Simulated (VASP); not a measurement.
# C in VASP: further runs

C is run at these levels: PBE+D3(BJ); tasks: relaxation of cell and atoms.

Program: VASP 6.6.1. These are calculated values, not measurements. Logs are shortened: lines on timing, memory, paths and dates and some standing lists are left out, and cuts for length are marked.

## Step 1: The cell of the first run

It takes space group R-3m (No. 166, trigonal). The conventional cell has a = 2.438 Å, b = 2.438 Å, c = 8.439 Å, α = 90.00°, β = 90.00°, γ = 120.00°. C (site symmetry 3m) has 3 C at 1.41 Å within 1.9 Å.

## Step 2: Relaxation of cell and atoms, PBE+D3(BJ), target pressure 35 GPa, at which the enthalpy is minimised

INCAR reads:

```
ALGO = Normal
EDIFF = 1E-7
EDIFFG = -0.001
ENCUT = 600
GGA = PE
GGA_COMPAT = False
IBRION = 2
ISIF = 3
ISMEAR = 0
IVDW = 12
LASPH = True
LCHARG = False
LREAL = False
LWAVE = False
NELM = 120
NELMIN = 4
NSW = 80
PREC = Accurate
PSTRESS = 350.0
SIGMA = 0.01
```

KPOINTS reads:

```
k-points
0
Gamma
  18 18 18
```

POSCAR reads:

```
C
1.0
    2.1111326545     -1.2188826925     -0.0119987191
    2.1111326545      1.2188826925     -0.0119987191
   -1.3914343286      0.0000000000      2.8209334919
C
2
Direct
    0.8337901991      0.8337901991      0.0013705973
    0.1662098009      0.1662098009      0.9986294027
```

Potentials or basis: VASP PAW PBE potentials, release 64 (C).

Run with:

```sh
cat potpaw_PBE.64/C/POTCAR > POTCAR
mpirun -np 1 vasp_std > vasp.out
```

OUTCAR:

```text
EDIFF = 1E-7
   EDIFFG = -0.001
   ENCUT = 600
   GGA = PE
   IBRION = 2
   ISIF = 3
   ISMEAR = 0
   IVDW = 12
   LASPH = True
   LREAL = False
   NELM = 120
   NELMIN = 4
   NSW = 80
   PREC = Accurate
   PSTRESS = 350.0
 IVDW          = 12

 ion  position               nearest neighbor table
   1  0.834  0.834  0.001-   2 1.41   2 1.41   2 1.41
   2  0.166  0.166  0.999-   1 1.41   1 1.41   1 1.41

  LATTYP: Found a trigonal (rhomboedric) cell.
 ALAT       =     3.1454340330
 COS(alpha) =     0.6996741925

  Lattice vectors:

 A1 = (   0.7196983259,   1.2188826925,   2.8089347728)
 A2 = (  -1.3914343286,   0.0000000000,   2.8209334919)
 A3 = (   0.7196983259,  -1.2188826925,   2.8089347728)

Analysis of symmetry for initial positions (statically):
=====================================================================
 Subroutine PRICEL returns:
 Original cell was already a primitive cell.

 Routine SETGRP: Setting up the symmetry group for a
 trigonal (rhombohedral) supercell.

 Subroutine GETGRP returns: Found 12 space group operations
 (whereof  4 operations were pure point group operations)
 out of a pool of 12 trial point group operations.

The static configuration has the point symmetry C_2h.
 The point group associated with its full space group is D_3d.

Analysis of symmetry for dynamics (positions and initial velocities):
=====================================================================
 Subroutine PRICEL returns:
 Original cell was already a primitive cell.

 Routine SETGRP: Setting up the symmetry group for a
 trigonal (rhombohedral) supercell.

 Subroutine GETGRP returns: Found 12 space group operations
 (whereof  4 operations were pure point group operations)
 out of a pool of 12 trial point group operations.

The dynamic configuration has the point symmetry C_2h.
 The point group associated with its full space group is D_3d.

 Subroutine INISYM returns: Found 12 space group operations
 (whereof  4 operations are pure point group operations),
 and found     1 'primitive' translations

----------------------------------------------------------------------------------------

                                     Primitive cell

  volume of cell :      14.4771

  direct lattice vectors                    reciprocal lattice vectors
     2.111132654 -1.218882693 -0.011998719     0.237505518 -0.410211748  0.117150345
     2.111132654  1.218882693 -0.011998719     0.237505518  0.410211748  0.117150345
    -1.391434329  0.000000000  2.820933492     0.002020439  0.000000000  0.355489171

  length of vectors
     2.437765385  2.437765385  3.145434033     0.488269139  0.488269139  0.355494912

  position of ions in fractional coordinates (direct lattice)
     0.833790199  0.833790199  0.001370597
     0.166209801  0.166209801  0.998629403

  ion indices of the primitive-cell ions
   primitive index   ion index
                 1           1
                 2           2

----------------------------------------------------------------------------------------

 KPOINTS: k-points

Automatic generation of k-mesh.
 Grid dimensions read from file:
 generate k-points for:   18   18   18

 Generating k-lattice:

  Cartesian coordinates                     Fractional coordinates (reciprocal lattice)
     0.013194751 -0.022789542  0.006508352     0.055555556 -0.000000000  0.000000000
     0.013194751  0.022789542  0.006508352    -0.000000000  0.055555556  0.000000000
     0.000112247  0.000000000  0.019749398     0.000000000  0.000000000  0.055555556

  Length of vectors
     0.027126063  0.027126063  0.019749717

  Shift w.r.t. Gamma in fractional coordinates (k-lattice)
     0.000000000  0.000000000  0.000000000

 Subroutine IBZKPT returns following result:
 ===========================================

 Found    580 irreducible k-points:

 Following reciprocal coordinates:
            Coordinates               Weight
  0.000000  0.000000  0.000000      1.000000
  0.055556 -0.000000  0.000000      6.000000
  0.111111 -0.000000  0.000000      6.000000
  0.166667 -0.000000  0.000000      6.000000
  0.222222 -0.000000  0.000000      6.000000
  0.277778 -0.000000  0.000000      6.000000
[... 16 lines left out ...]
 -0.277778  0.055556  0.000000     12.000000
 -0.222222  0.055556  0.000000     12.000000
 [... further k-points ...]
   k-points           NKPTS =    580   k-points in BZ     NKDIM =    580   number of bands    NBANDS=      8
   number of dos      NEDOS =    301   number of ions     NIONS =      2
   total plane-waves  NPLWV =  11200
   dimension x,y,z NGX =    20 NGY =   20 NGZ =   28
   dimension x,y,z NGXF=    40 NGYF=   40 NGZF=   56
   ions per type =               2
   NGX,Y,Z   is equivalent  to a cutoff of  13.64, 13.64, 14.80 a.u.
   NGXF,Y,Z  is equivalent  to a cutoff of  27.28, 27.28, 29.60 a.u.
 SYSTEM =  unknown system
   PREC   = accura    normal or accurate (medium, high low for compatibility)
   ISTART =      0    job   : 0-new  1-cont  2-samecut
   ICHARG =      2    charge: 1-file 2-atom 10-const
   ISPIN  =      1    spin polarized calculation?
   LNONCOLLINEAR =      F non collinear calculations
   LSORBIT =      F    spin-orbit coupling
   LASPH  =      T    aspherical Exc in radial PAW
   ENCUT  =  600.0 eV  44.10 Ry    6.64 a.u.   4.87  4.87  6.28*2*pi/ulx,y,z
   NELM   =    120;   NELMIN=  4; NELMDL= -5     # of ELM steps
   EDIFF  = 0.1E-06   stopping-criterion for ELM
   LREAL  =      F    real-space projection
   EDIFFG = -.1E-02   stopping-criterion for IOM
   NSW    =     80    number of steps for IOM
   IBRION =      2    ionic relax: 0-MD 1-quasi-New 2-CG
   NFREE  =      1    steps in history (QN), initial steepest desc. (CG)
   ISIF   =      3    stress and relaxation
   ISYM   =      2    0-nonsym 1-usesym 2-fastsym
   POTIM  = 0.5000    time-step for ionic-motion
   TEBEG  =    0.0;   TEEND  =   0.0 temperature during run
   PSTRESS=  350.0 pullay stress
   NELECT =       8.0000    total number of electrons
   NUPDOWN=      -1.0000    fix difference up-down
   EMIN   =  10.00;   EMAX   =-10.00  energy-range for DOS
   EFERMI =   0.00;   METHOD = LEGACY
   ISMEAR =     0;   SIGMA  =   0.01  broadening in eV -4-tet -1-fermi 0-gaus
   EFERMI_NEDOS =   21; number of points for ismear=-14 and -15
   IALGO  =     38    algorithm
   IMIX   =      4    mixing-type and parameters
     AMIX     =   0.40;   BMIX     =  1.00
     AMIX_MAG =   1.60;   BMIX_MAG =  1.00
  volume/ion in A,a.u.               =       7.24        48.85
  Fermi-wavevector in a.u.,A,eV,Ry     =   1.343418  2.538692 24.555410  1.804772
  Thomas-Fermi vector in A             =   2.471493
   LORBIT       =      0    0 simple, 1 ext, 2 COOP (PROOUT), +10 PAW based schemes
   GGA     = PE    functional components
   LHFCALC =     F    Hartree Fock is set to
   AEXX    =    0.0000 exact exchange contribution
   IVDW    =    12    specifies the selected vdW correction
   LEPSILON=     F    determine dielectric tensor
   LRPA    =     F    only Hartree local field effects (RPA)
 conjugate gradient relaxation of ions
 non-spin polarized calculation
 Gauss-broadening in eV      SIGMA  =   0.01
  energy-cutoff  :      600.00
  volume of cell :       14.48
 maximum number of plane-waves:       496
   NGX =  9   NGY =  9   NGZ = 13

--------------------------------------- Ionic step        1  -------------------------------------------

 number of electron       8.0000000 magnetization

 Free energy of the ion-electron system (eV)
  ---------------------------------------------------
  ext. energy  EPLUGINS =         0.00000000
  ---------------------------------------------------
  free energy    TOTEN  =       -18.22953832 eV

  energy without entropy =      -18.22953832  energy(sigma->0) =      -18.22953832

------------------------ aborting loop because EDIFF is reached ----------------------------------------

 Edisp (eV)   -0.37722

 E8    (eV) :    -0.1088

  FORCE on cell =-STRESS in cart. coord.  units (eV):
  Direction    XX          YY          ZZ          XY          YZ          ZX
  --------------------------------------------------------------------------------------
  -------------------------------------------------------------------------------------
  Total       1.64798     1.64798     1.58640     0.00000     0.00000    -0.00035
  in kB     182.38169   182.38191   175.56719     0.00000     0.00000    -0.03873
  external pressure =     -169.89 kB  Pullay stress =      350.00 kB
[... 101 lines left out ...]
  FREE ENERGIE OF THE ION-ELECTRON SYSTEM (eV)
  ---------------------------------------------------
  free  energy   TOTEN  =       -18.5191934937 eV

  energy  without entropy=      -18.5191934937  energy(sigma->0) =      -18.51919349

  enthalpy is  TOTEN    =       -15.4743244249 eV   P V=        3.0448690687

[... ionic steps 4 to 9 ...]

--------------------------------------- Ionic step       10  -------------------------------------------

 number of electron       8.0000001 magnetization

------------------------ aborting loop because EDIFF is reached ----------------------------------------

 Edisp (eV)   -0.39284

 E8    (eV) :    -0.1136
[... 73 lines left out ...]
  enthalpy is  TOTEN    =       -15.5130081823 eV   P V=        2.9078682623

--------------------------------------- Ionic step       12  -------------------------------------------

 number of electron       8.0000001 magnetization

 Free energy of the ion-electron system (eV)
  ---------------------------------------------------
  ext. energy  EPLUGINS =         0.00000000
  ---------------------------------------------------
  free energy    TOTEN  =       -18.02829748 eV

  energy without entropy =      -18.02829748  energy(sigma->0) =      -18.02829748

 E-fermi :   7.7632     XC(G=0): -12.1241

 val. band max:        7.6667217781   @ k =  -0.2778   0.2778   0.0000
 cond. band min:       8.0640570500   @ k =  -0.2778   0.3333   0.0556
 fundamental gap:      0.3973352718
 Fermi energy:         7.7632202382

 k-point     1 :       0.0000    0.0000    0.0000
  band No.  band energies     occupation
      1     -13.1949      2.00000
      2       2.8517      2.00000
      3       4.6736      2.00000
      4       4.6736      2.00000
      5      15.1126      0.00000
      6      16.4051      0.00000
      7      16.4051      0.00000
      8      19.0912      0.00000
[... 243 lines left out ...]
 k-point    24 :      -0.2222    0.0556    0.0000
  band No.  band energies     occupation
      1     -11.5336      2.00000
      2       0.1124      2.00000
      3       2.3766      2.00000
      4       4.2828      2.00000
      5      14.2004      0.00000
      6      16.8368      0.00000
      7      17.5105      0.00000
      8      21.3242      0.00000

 [... further k-points ...]

------------------------ aborting loop because EDIFF is reached ----------------------------------------

 Edisp (eV)   -0.39282

 E8    (eV) :    -0.1136

  FORCE on cell =-STRESS in cart. coord.  units (eV):
  Direction    XX          YY          ZZ          XY          YZ          ZX
  --------------------------------------------------------------------------------------
  -------------------------------------------------------------------------------------
  Total       2.90778     2.90778     2.91002     0.00000     0.00000     0.00001
  in kB     349.95998   349.95997   350.23012     0.00000     0.00000     0.00154
  external pressure =        0.05 kB  Pullay stress =      350.00 kB
[... 17 lines left out ...]
  FREE ENERGIE OF THE ION-ELECTRON SYSTEM (eV)
  ---------------------------------------------------
  free  energy   TOTEN  =       -18.4211210206 eV

  energy  without entropy=      -18.4211210206  energy(sigma->0) =      -18.42112102

  enthalpy is  TOTEN    =       -15.5130085551 eV   P V=        2.9081124655

 reached required accuracy - stopping structural energy minimisation
```

Wall time 6.1 min (1 thread of Oxide Virtual Turin-like, shared host); peak memory 0.16 GiB.

Results:

| Quantity | Value |
| --- | --- |
| Free energy | -18.4211 eV |
| Relaxed volume | 6.66 Å³/atom |
| Relaxed cell | a = 2.418 Å, b = 2.418 Å, c = 2.976 Å, α = 113.97°, β = 113.97°, γ = 60.00° |
| Space group after relaxing (to 0.1 Å) | R-3m (No. 166) |
| Energy change on relaxing (the run minimises the enthalpy) | +92.8 meV/atom |
| Ionic steps | 12 |
| Pressure after relaxing | 35.0 GPa |
| Dispersion energy per atom | -0.196 eV |

Step by step:
| step | energy change (eV) | largest force (eV/Å) | pressure (GPa) | volume (Å³) |
| --- | --- | --- | --- | --- |
| 1 | 0.0000 | 0.0004 | 18.01 | 14.48 |
| 2 | 0.4169 | 0.0416 | 71.56 | 12.93 |
| 3 | 0.0876 | 0.0117 | 34.68 | 13.94 |
| 4 | 0.1441 | 0.0771 | 34.59 | 13.53 |
| 5 | 0.1797 | 0.1102 | 34.85 | 13.34 |
| 6 | 0.1838 | 0.1138 | 34.89 | 13.32 |
| 7 | 0.1881 | 0.0363 | 35.31 | 13.30 |
| 8 | 0.1868 | 0.0016 | 35.21 | 13.31 |
| 9 | 0.1837 | 0.0028 | 34.56 | 13.32 |
| 10 | 0.1859 | 0.0004 | 35.03 | 13.31 |
| 11 | 0.1859 | 0.0003 | 35.01 | 13.31 |
| 12 | 0.1856 | 0.0004 | 35.01 | 13.31 |

Final structure:
```
CELL_PARAMETERS angstrom
2.09438 -1.20921 -0.01190
2.09438 1.20921 -0.01190
-1.38132 0.00000 2.63610
ATOMIC_POSITIONS crystal
C 0.83438 0.83438 0.00315
C 0.16562 0.16562 0.99685
```

Caveat: the cell is relaxed towards a set pressure, so the run minimises the enthalpy, not the energy.

## Step 3: Relaxation of cell and atoms, PBE+D3(BJ), target pressure 7 GPa, at which the enthalpy is minimised

This run uses another cell than the first one, of 7.89 Å³/atom.

INCAR reads:

```
SYSTEM = C
  PREC = Accurate
  ENCUT = 600
  EDIFF = 1E-7
  ISMEAR = 0
  SIGMA = 0.01
  LREAL = .FALSE.
  LASPH = .TRUE.
  NELM = 120
  ALGO = Normal
  ISIF = 3
  LWAVE = .FALSE.
  LCHARG = .FALSE.
  GGA = PE
  IVDW = 12
  IBRION = 2
  NSW = 80
  EDIFFG = -0.001
  PSTRESS = 70.0
  GGA_COMPAT = .FALSE.
  NELMIN = 4
```

KPOINTS reads:

```
Automatic mesh
0
G
  16 16 12
  0 0 0
```

POSCAR reads:

```
C
1.0
    2.1243129394     -1.2263199485     -0.0133120414
    2.1243129394      1.2263199485     -0.0133120414
   -1.4005527375      0.0000000000      3.0388291792
C
2
Direct
    0.8334739310      0.8334739310      0.0004836328
    0.1665260690      0.1665260690      0.9995163672
```

Potentials or basis: VASP PAW PBE potentials, release 64 (C).

Run with:

```sh
cat potpaw_PBE.64/C/POTCAR > POTCAR
mpirun -np 1 vasp_std > vasp.out
```

OUTCAR:

```text
SYSTEM = C
   PREC = Accurate
   ENCUT = 600
   EDIFF = 1E-7
   ISMEAR = 0
   LREAL = .FALSE.
   LASPH = .TRUE.
   NELM = 120
   ISIF = 3
   GGA = PE
   IVDW = 12
   IBRION = 2
   NSW = 80
   EDIFFG = -0.001
   PSTRESS = 70.0
   NELMIN = 4
 IVDW          = 12

 ion  position               nearest neighbor table
   1  0.833  0.833  0.000-   2 1.42   2 1.42   2 1.42
   2  0.167  0.167  1.000-   1 1.42   1 1.42   1 1.42

  LATTYP: Found a base centered monoclinic cell.
 ALAT       =     4.2487092981
 B/A-ratio  =     0.5772670533
 C/A-ratio  =     0.7875443573
 COS(beta)  =    -0.4242521767

  Lattice vectors:

 A1 = (   2.1243129394,  -1.2263199485,  -0.0133120414)
 A2 = (   2.1243129394,   1.2263199485,  -0.0133120414)
[... 387 lines left out ...]
--------------------------------------- Ionic step       18  -------------------------------------------

 number of electron       8.0000000 magnetization

 Free energy of the ion-electron system (eV)
  ---------------------------------------------------
  ext. energy  EPLUGINS =         0.00000000
  ---------------------------------------------------
  free energy    TOTEN  =       -18.34699140 eV

  energy without entropy =      -18.34699140  energy(sigma->0) =      -18.34699140

 E-fermi :   5.8681     XC(G=0): -11.0966

 val. band max:        5.8065657401   @ k =  -0.3125   0.3125   0.0000
 cond. band min:       5.9358973436   @ k =  -0.3125   0.3125   0.0000
 fundamental gap:      0.1293316035
 Fermi energy:         5.8680871924

 k-point     1 :       0.0000    0.0000    0.0000
  band No.  band energies     occupation
      1     -14.1613      2.00000
      2      -0.1067      2.00000
      3       2.8174      2.00000
      4       2.8179      2.00000
      5      11.1589      0.00000
      6      14.2868      0.00000
      7      14.2876      0.00000
      8      17.1658      0.00000
[... 243 lines left out ...]
 k-point    24 :      -0.0625    0.0625    0.0000
  band No.  band energies     occupation
      1     -13.8771      2.00000
      2       0.2051      2.00000
      3       1.7964      2.00000
      4       2.2211      2.00000
      5      11.4763      0.00000
      6      14.5041      0.00000
      7      15.3255      0.00000
      8      16.1916      0.00000

 [... further k-points ...]

------------------------ aborting loop because EDIFF is reached ----------------------------------------

 Edisp (eV)   -0.35373

 E8    (eV) :    -0.1015
[... 29 lines left out ...]
  energy  without entropy=      -18.7007176345  energy(sigma->0) =      -18.70071763

  enthalpy is  TOTEN    =       -18.0147127477 eV   P V=        0.6860048868

 reached required accuracy - stopping structural energy minimisation
```

OSZICAR:

```text
N       E                     dE             d eps       ncg     rms          rms(c)
DAV:   1     0.119246207411E+01    0.11925E+01   -0.48060E+03 13496   0.102E+03
[... 109 lines left out ...]
DAV:   4    -0.183470324359E+02    0.39188E-09   -0.28085E-10  6632   0.188E-04
  17 F= -.18014713E+02 E0= -.18014713E+02  d E =-.211477E-06
       N       E                     dE             d eps       ncg     rms          rms(c)
DAV:   1    -0.183469914306E+02    0.41006E-04   -0.46964E-06 15640   0.211E-02    0.126E-03
DAV:   2    -0.183469914027E+02    0.27838E-07   -0.80497E-08 14528   0.284E-03    0.679E-04
DAV:   3    -0.183469914019E+02    0.84970E-09   -0.51707E-08  8128   0.195E-03    0.109E-04
DAV:   4    -0.183469914043E+02   -0.24515E-08   -0.26754E-09  6728   0.575E-04
  18 F= -.18014713E+02 E0= -.18014713E+02  d E =-.948248E-07
```

CONTCAR:

```text
C
   1.00000000000000
     2.1245319016178876   -1.2267199569953833   -0.0136055826524916
     2.1245319016178876    1.2267199569953833   -0.0136055826524916
    -1.4012266585578192    0.0000000000000000    3.0212932549059670
  C
     2
Direct
     0.8335627446857405    0.8335627446857405    0.0006830273022946
     0.1664372553142595    0.1664372553142595    0.9993169726977054

  0.00000000E+00  0.00000000E+00  0.00000000E+00
  0.00000000E+00  0.00000000E+00  0.00000000E+00
```

It took 8.8 min on 1 thread of Oxide Virtual Turin-like, shared host; peak memory 0.19 GiB.

What came out:

* Free energy: -18.7007 eV
* Relaxed volume: 7.85 Å³/atom
* Relaxed cell: a = 2.453 Å, b = 2.453 Å, c = 3.330 Å, α = 111.68°, β = 111.68°, γ = 60.00°
* Space group after relaxing (to 0.1 Å): R-3m (No. 166)
* Energy change on relaxing (the run minimises the enthalpy): +1.8 meV/atom
* Ionic steps: 18
* Pressure after relaxing: 7.0 GPa
* Dispersion energy per atom: -0.177 eV

Step by step:
```csv
step,energy change (eV),largest force (eV/Å),pressure (GPa),volume (Å³)
1,0.0000,0.0196,7.01,15.79
2,0.0000,0.0674,6.29,15.79
3,-0.0001,0.0274,6.65,15.79
4,0.0006,0.0092,6.65,15.77
5,0.0010,0.0262,6.63,15.76
6,0.0023,0.0138,7.02,15.73
7,0.0025,0.0160,7.08,15.73
8,0.0030,0.0231,7.23,15.72
9,0.0026,0.0175,7.11,15.72
10,0.0033,0.0032,7.16,15.71
11,0.0035,0.0019,7.14,15.70
12,0.0038,0.0068,7.15,15.70
13,0.0036,0.0039,7.13,15.70
14,0.0034,0.0079,6.89,15.70
15,0.0035,0.0032,6.99,15.70
16,0.0035,0.0027,6.98,15.70
17,0.0035,0.0013,6.98,15.70
18,0.0035,0.0002,7.00,15.70
```

Final structure:
```
C
1.0
     2.12453   -1.22672   -0.01361
     2.12453    1.22672   -0.01361
    -1.40123    0.00000    3.02129
C
2
Direct
  0.83356 0.83356 0.00068
  0.16644 0.16644 0.99932
```

Caveat: the cell is relaxed towards a set pressure, so the run minimises the enthalpy, not the energy.
